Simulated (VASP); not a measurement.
# Ge (P6_3/mmc) in VASP: single point with PBEsol

Aim: the single point of Ge with PBEsol.

All numbers are computed with VASP 6.6.1; they aren't measurements. Logs are shortened: lines on timing, memory, paths and dates and some standing lists are left out, and cuts for length are marked.

### Step 1. The cell of the first run

The structure is hexagonal, space group P6_3/mmc (No. 194). The conventional cell has a = 3.998 Å, b = 3.998 Å, c = 6.594 Å, α = 90.00°, β = 90.00°, γ = 120.00°. Within 3.2 Å of Ge (site symmetry 3m) lie 4 Ge at 2.45 to 2.47 Å.

This isn't the form of Ge at room conditions, which is diamond.

### Step 2. Single point, PBEsol

Contents of INCAR:

```
ALGO = Normal
EDIFF = 1E-6
ENCUT = 500
GGA = PS
GGA_COMPAT = False
ISIF = 2
ISMEAR = 0
LASPH = True
LCHARG = False
LREAL = False
LWAVE = False
NBANDS = 36
NELM = 120
PREC = Accurate
SIGMA = 0.1
```

Contents of KPOINTS:

```
k-points
0
Gamma
  6 6 4
```

Contents of POSCAR:

```
Ge
1.0
    3.9975642001      0.0000000000      0.0000000000
   -1.9987821000      3.4619921505      0.0000000000
    0.0000000000      0.0000000000      6.5941587866
Ge
4
Direct
    0.3333333333      0.6666666667     -0.0001500195
    0.6666666667      0.3333333333      0.4998499805
    0.3333333333      0.6666666667      0.3741500195
    0.6666666667      0.3333333333      0.8741500195
```

Potentials or basis: VASP PAW PBE potentials, release 64 (Ge_d).

Command:

```console
$ cat potpaw_PBE.64/Ge_d/POTCAR > POTCAR
$ mpirun -np 1 vasp_std > vasp.out
```

OUTCAR:

```text
EDIFF = 1E-6
   ENCUT = 500
   GGA = PS
   ISIF = 2
   ISMEAR = 0
   LASPH = True
   LREAL = False
   NELM = 120
   PREC = Accurate

 ion  position               nearest neighbor table
   1  0.333  0.667  1.000-   4 2.45   4 2.45   4 2.45   3 2.47
   2  0.667  0.333  0.500-   3 2.45   3 2.45   3 2.45   4 2.47
   3  0.333  0.667  0.374-   2 2.45   2 2.45   2 2.45   1 2.47
   4  0.667  0.333  0.874-   1 2.45   1 2.45   1 2.45   2 2.47

  LATTYP: Found a hexagonal cell.
 ALAT       =     3.9975642001
 C/A-ratio  =     1.6495441865

  Lattice vectors:

 A1 = (   3.9975642001,   0.0000000000,   0.0000000000)
 A2 = (  -1.9987821000,   3.4619921505,   0.0000000000)
 A3 = (   0.0000000000,   0.0000000000,   6.5941587866)

Analysis of symmetry for initial positions (statically):
=====================================================================
 Subroutine PRICEL returns:
 Original cell was already a primitive cell.

 Routine SETGRP: Setting up the symmetry group for a
 hexagonal supercell.

 Subroutine GETGRP returns: Found 24 space group operations
 (whereof  6 operations were pure point group operations)
 out of a pool of 24 trial point group operations.

The static configuration has the point symmetry C_3v.
 The point group associated with its full space group is D_6h.

Analysis of symmetry for dynamics (positions and initial velocities):
=====================================================================
 Subroutine PRICEL returns:
 Original cell was already a primitive cell.

 Routine SETGRP: Setting up the symmetry group for a
 hexagonal supercell.

 Subroutine GETGRP returns: Found 24 space group operations
 (whereof  6 operations were pure point group operations)
 out of a pool of 24 trial point group operations.

The dynamic configuration has the point symmetry C_3v.
 The point group associated with its full space group is D_6h.

 Subroutine INISYM returns: Found 24 space group operations
 (whereof  6 operations are pure point group operations),
 and found     1 'primitive' translations

----------------------------------------------------------------------------------------

                                     Primitive cell

  volume of cell :      91.2601

  direct lattice vectors                    reciprocal lattice vectors
     3.997564200  0.000000000  0.000000000     0.250152330  0.144425515  0.000000000
    -1.998782100  3.461992150  0.000000000     0.000000000  0.288851030  0.000000000
     0.000000000  0.000000000  6.594158787     0.000000000  0.000000000  0.151649366

  length of vectors
     3.997564200  3.997564200  6.594158787     0.288851030  0.288851030  0.151649366

  position of ions in fractional coordinates (direct lattice)
     0.333333333  0.666666667  0.999849981
     0.666666667  0.333333333  0.499849981
     0.333333333  0.666666667  0.374150020
     0.666666667  0.333333333  0.874150020

  ion indices of the primitive-cell ions
   primitive index   ion index
                 1           1
                 2           2
                 3           3
                 4           4

----------------------------------------------------------------------------------------

 KPOINTS: k-points

Automatic generation of k-mesh.
 Grid dimensions read from file:
 generate k-points for:    6    6    4

 Generating k-lattice:

  Cartesian coordinates                     Fractional coordinates (reciprocal lattice)
     0.041692055  0.024070919  0.000000000     0.166666667  0.000000000  0.000000000
     0.000000000  0.048141838  0.000000000     0.000000000  0.166666667  0.000000000
     0.000000000  0.000000000  0.037912342     0.000000000  0.000000000  0.250000000

  Length of vectors
     0.048141838  0.048141838  0.037912342

  Shift w.r.t. Gamma in fractional coordinates (k-lattice)
     0.000000000  0.000000000  0.000000000

 Subroutine IBZKPT returns following result:
 ===========================================

 Found     21 irreducible k-points:

 Following reciprocal coordinates:
            Coordinates               Weight
  0.000000  0.000000  0.000000      1.000000
  0.166667 -0.000000  0.000000      6.000000
  0.333333 -0.000000  0.000000      6.000000
  0.500000  0.000000  0.000000      3.000000
  0.166667  0.166667  0.000000      6.000000
  0.333333  0.166667  0.000000     12.000000
[... 13 lines left out ...]
  0.333333  0.166667  0.500000     12.000000
  0.333333  0.333333  0.500000      2.000000
   k-points           NKPTS =     21   k-points in BZ     NKDIM =     21   number of bands    NBANDS=     36
   number of dos      NEDOS =    301   number of ions     NIONS =      4
   total plane-waves  NPLWV =  43200
   dimension x,y,z NGX =    30 NGY =   30 NGZ =   48
   dimension x,y,z NGXF=    60 NGYF=   60 NGZF=   96
   ions per type =               4
   NGX,Y,Z   is equivalent  to a cutoff of  12.48, 12.48, 12.10 a.u.
   NGXF,Y,Z  is equivalent  to a cutoff of  24.95, 24.95, 24.20 a.u.
 SYSTEM =  unknown system
   PREC   = accura    normal or accurate (medium, high low for compatibility)
   ISTART =      0    job   : 0-new  1-cont  2-samecut
   ICHARG =      2    charge: 1-file 2-atom 10-const
   ISPIN  =      1    spin polarized calculation?
   LNONCOLLINEAR =      F non collinear calculations
   LSORBIT =      F    spin-orbit coupling
   LASPH  =      T    aspherical Exc in radial PAW
   ENCUT  =  500.0 eV  36.75 Ry    6.06 a.u.   7.29  7.29 12.02*2*pi/ulx,y,z
   NELM   =    120;   NELMIN=  2; NELMDL= -5     # of ELM steps
   EDIFF  = 0.1E-05   stopping-criterion for ELM
   LREAL  =      F    real-space projection
   EDIFFG = 0.1E-04   stopping-criterion for IOM
   NSW    =      0    number of steps for IOM
   IBRION =     -1    ionic relax: 0-MD 1-quasi-New 2-CG
   NFREE  =      0    steps in history (QN), initial steepest desc. (CG)
   ISIF   =      2    stress and relaxation
   ISYM   =      2    0-nonsym 1-usesym 2-fastsym
   POTIM  = 0.5000    time-step for ionic-motion
   TEBEG  =    0.0;   TEEND  =   0.0 temperature during run
   PSTRESS=    0.0 pullay stress
   NELECT =      56.0000    total number of electrons
   NUPDOWN=      -1.0000    fix difference up-down
   EMIN   =  10.00;   EMAX   =-10.00  energy-range for DOS
   EFERMI =   0.00;   METHOD = LEGACY
   ISMEAR =     0;   SIGMA  =   0.10  broadening in eV -4-tet -1-fermi 0-gaus
   EFERMI_NEDOS =   21; number of points for ismear=-14 and -15
   IALGO  =     38    algorithm
   IMIX   =      4    mixing-type and parameters
     AMIX     =   0.40;   BMIX     =  1.00
     AMIX_MAG =   1.60;   BMIX_MAG =  1.00
  volume/ion in A,a.u.               =      22.82       153.96
  Fermi-wavevector in a.u.,A,eV,Ry     =   1.391160  2.628912 26.331725  1.935327
  Thomas-Fermi vector in A             =   2.515026
   LORBIT       =      0    0 simple, 1 ext, 2 COOP (PROOUT), +10 PAW based schemes
   GGA     = PS    functional components
   LHFCALC =     F    Hartree Fock is set to
   AEXX    =    0.0000 exact exchange contribution
   IVDW    =     0    specifies the selected vdW correction
   LEPSILON=     F    determine dielectric tensor
   LRPA    =     F    only Hartree local field effects (RPA)
 non-spin polarized calculation
 Gauss-broadening in eV      SIGMA  =   0.10
  energy-cutoff  :      500.00
  volume of cell :       91.26
 maximum number of plane-waves:      2364
 NGX is ok and might be reduce to    30

 number of electron      56.0000076 magnetization

 Free energy of the ion-electron system (eV)
  ---------------------------------------------------
  ext. energy  EPLUGINS =         0.00000000
  ---------------------------------------------------
  free energy    TOTEN  =       -19.64356611 eV

  energy without entropy =      -19.64241252  energy(sigma->0) =      -19.64298931

 E-fermi :   4.8329     XC(G=0): -10.0840

 val. band max:        4.8116073297   @ k =   0.0000   0.0000   0.0000
 cond. band min:       4.8978505848   @ k =   0.0000   0.0000   0.2500
 fundamental gap:      0.0862432552
 Fermi energy:         4.8329006001

 k-point     1 :       0.0000    0.0000    0.0000
  band No.  band energies     occupation
      1     -19.9993      2.00000
      2     -19.9993      2.00000
      3     -19.9622      2.00000
      4     -19.9608      2.00000
      5     -19.9608      2.00000
      6     -19.9488      2.00000
[... 28 lines left out ...]
     35       9.3776      0.00000
     36      10.7856      0.00000

 k-point     2 :       0.1667   -0.0000    0.0000
  band No.  band energies     occupation
      1     -20.0125      2.00000
      2     -20.0039      2.00000
      3     -19.9756      2.00000
      4     -19.9689      2.00000
      5     -19.9599      2.00000
      6     -19.9335      2.00000
[... 28 lines left out ...]
     35      10.4972      0.00000
     36      10.5499      0.00000

 k-point     3 :       0.3333   -0.0000    0.0000
  band No.  band energies     occupation
      1     -20.0194      2.00000
      2     -20.0081      2.00000
      3     -19.9936      2.00000
      4     -19.9789      2.00000
      5     -19.9491      2.00000
      6     -19.9212      2.00000
[... 28 lines left out ...]
     35      11.6452      0.00000
     36      11.8012      0.00000

 k-point     4 :       0.5000    0.0000    0.0000
  band No.  band energies     occupation
      1     -20.0140      2.00000
      2     -20.0087      2.00000
      3     -20.0062      2.00000
      4     -19.9822      2.00000
      5     -19.9359      2.00000
      6     -19.9179      2.00000
[... 28 lines left out ...]
     35      12.2874      0.00000
     36      12.8088      0.00000

 k-point     5 :       0.1667    0.1667    0.0000
  band No.  band energies     occupation
      1     -20.0177      2.00000
      2     -20.0133      2.00000
      3     -19.9870      2.00000
      4     -19.9830      2.00000
      5     -19.9460      2.00000
      6     -19.9231      2.00000
[... 538 lines left out ...]
 k-point    19 :       0.1667    0.1667    0.5000
  band No.  band energies     occupation
      1     -19.9993      2.00000
      2     -19.9993      2.00000
      3     -19.9926      2.00000
      4     -19.9926      2.00000
      5     -19.9434      2.00000
      6     -19.9434      2.00000
[... 28 lines left out ...]
     35      10.5405      0.00000
     36      10.5405      0.00000

 k-point    20 :       0.3333    0.1667    0.5000
  band No.  band energies     occupation
      1     -20.0071      2.00000
      2     -20.0071      2.00000
      3     -19.9926      2.00000
      4     -19.9926      2.00000
      5     -19.9323      2.00000
      6     -19.9323      2.00000
[... 28 lines left out ...]
     35      11.6409      0.00000
     36      11.6409      0.00000

 k-point    21 :       0.3333    0.3333    0.5000
  band No.  band energies     occupation
      1     -20.0150      2.00000
      2     -20.0150      2.00000
      3     -19.9929      2.00000
      4     -19.9929      2.00000
      5     -19.9264      2.00000
      6     -19.9264      2.00000
[... 28 lines left out ...]
     35      11.4352      0.00000
     36      11.4352      0.00000

------------------------ aborting loop because EDIFF is reached ----------------------------------------

  FORCE on cell =-STRESS in cart. coord.  units (eV):
  Direction    XX          YY          ZZ          XY          YZ          ZX
  --------------------------------------------------------------------------------------
  -------------------------------------------------------------------------------------
  Total        0.0767898      0.0767898     -0.2584969      0.0000000      0.0000000      0.0000000
  in kB        1.3481351      1.3481351     -4.5382141      0.0000000      0.0000000      0.0000000
  external PRESSURE =      -0.6139813 kB  Pullay stress =       0.0000000 kB

 VOLUME and BASIS-vectors are now :
 -----------------------------------------------------------------------------
  energy-cutoff  :      500.00
  volume of cell :       91.26
      direct lattice vectors                 reciprocal lattice vectors
     3.997564200  0.000000000  0.000000000     0.250152330  0.144425515  0.000000000
    -1.998782100  3.461992150  0.000000000     0.000000000  0.288851030  0.000000000
     0.000000000  0.000000000  6.594158787     0.000000000  0.000000000  0.151649366

 POSITION                                       TOTAL-FORCE (eV/Angst)
 -----------------------------------------------------------------------------------
     -0.00000      2.30799      6.59317        -0.000000      0.000000      0.003946
      1.99878      1.15400      3.29609         0.000000      0.000000      0.003946
     -0.00000      2.30799      2.46720        -0.000000      0.000000     -0.003946
      1.99878      1.15400      5.76428         0.000000      0.000000     -0.003946
 -----------------------------------------------------------------------------------
    total drift:                               -0.000000      0.000000      0.000490

  FREE ENERGIE OF THE ION-ELECTRON SYSTEM (eV)
  ---------------------------------------------------
  free  energy   TOTEN  =       -19.6435661058 eV

  energy  without entropy=      -19.6424125234  energy(sigma->0) =      -19.64298931
```

It took 83 s on 1 thread of Intel Xeon 8481C, shared host; peak memory 0.21 GiB.

What came out:

| Quantity | Value |
| --- | --- |
| Free energy | -19.6436 eV |
| Pressure | -0.1 GPa |
| Largest force | 0.004 eV/Å |
| Band gap on the k mesh | 0.09 eV (least direct gap 0.15 eV) |

Forces in eV/Å, atoms in the order of the input:
```
Ge   0.000  0.000  0.004
Ge   0.000  0.000  0.004
Ge   0.000  0.000 -0.004
Ge   0.000  0.000 -0.004
```

Caveat: the PAW data sets were made with another functional, which shifts forces and pressure a little. A k mesh can miss the band edges.
